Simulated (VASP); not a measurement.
CdAg, 2 atoms in the cell. The structure is orthorhombic, space group Amm2 (No. 38). Conventional cell: a = 3.647 Å, b = 2.261 Å, c = 4.138 Å, α = 90.00°, β = 90.00°, γ = 90.00°. Within 3.0 Å of Cd (site symmetry mm2) lie 6 Ag at 2.26 to 2.27 Å and 6 Cd at 2.26 to 2.36 Å. Ag (site symmetry mm2) has 6 Cd at 2.26 to 2.27 Å and 6 Ag at 2.26 to 2.36 Å within 3.0 Å. 

```yaml
Program: VASP 6.6.1
Task: relaxation of shape and atoms at fixed volume
Functional: PBEsol
Potentials_or_basis: VASP PAW PBE potentials, release 64 (Cd, Ag)
Cutoff: 600 eV
k_mesh: 8 × 14 × 14
Occupations: fermi-dirac, width 0.05 eV
Spin: no spin polarisation
Dipole_correction: no
Further_INCAR_settings: ALGO = Normal; EDIFF = 1e-06; IBRION = 2; EDIFFG = -0.01; NSW = 50; ISIF = 4
```

Potentials or basis: VASP PAW PBE potentials, release 64 (Cd, Ag).

Launch:

```bash
$ cat potpaw_PBE.64/Cd/POTCAR potpaw_PBE.64/Ag/POTCAR > POTCAR
$ mpirun -np 1 vasp_std > vasp.out
```

Hardware: 1 thread of Intel(R) Xeon(R) 6975P-C (Granite Rapids), on a shared host.

Task: How long does it take, and how much memory?

Result: It took 2.2 min on 1 thread of Intel(R) Xeon(R) 6975P-C (Granite Rapids), on a shared host, peak memory 0.23 GiB. Counts: scf iterations 52, k points 285, ion steps 8.
